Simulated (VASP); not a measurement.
Here is a VASP 6.6.1 calculation.

INCAR

```
SYSTEM = Co
  PREC = Accurate
  ENCUT = 600
  EDIFF = 1E-6
  ISMEAR = -1
  SIGMA = 0.05
  LREAL = .False.
  LASPH = .True.
  NELM = 150
  ALGO = Normal
  ISIF = 3
  LWAVE = .False.
  LCHARG = .False.
  ISPIN = 2
  MAGMOM = 2 2 2 2
  LORBIT = 11
  LMAXMIX = 4
  GGA = PE
  IBRION = 2
  NSW = 60
  EDIFFG = -0.01
  PSTRESS = 20.0
```

The input KPOINTS:

```
regular mesh
0
Gamma
  12 12 4
  0 0 0
```

File POSCAR:

```
Co
1.0
    2.4705617809      0.0000000000      0.0000000000
   -1.2352808905      2.1395692639      0.0000000000
    0.0000000000      0.0000000000      8.0882338000
Co
4
Direct
    0.6666666667      0.3333333333      0.7500000000
    0.0000000000      0.0000000000      0.5000000000
    0.3333333333      0.6666666667      0.2500000000
    0.0000000000      0.0000000000      0.0000000000
```

Potentials or basis: VASP PAW PBE potentials, release 64 (Co).

Run with:

```sh
$ cat potpaw_PBE.64/Co/POTCAR > POTCAR
$ mpirun -np 1 vasp_std > vasp.out
```

(1) Predict the site moments.

(2) Estimate the relaxed volume.

Answers

(1) Co +1.67, +1.66 (each value once) μB.

(2) 10.77 Å³/atom.

Caveat: the cell is relaxed towards a set pressure, so the run minimises the enthalpy, not the energy.

Cost: the PBE cell relaxation behind this (4 atoms in its input) took 8.3 min of wall time on one MPI rank of Intel Xeon Platinum 8488C (Sapphire Rapids). The host was shared, so the time is rough.
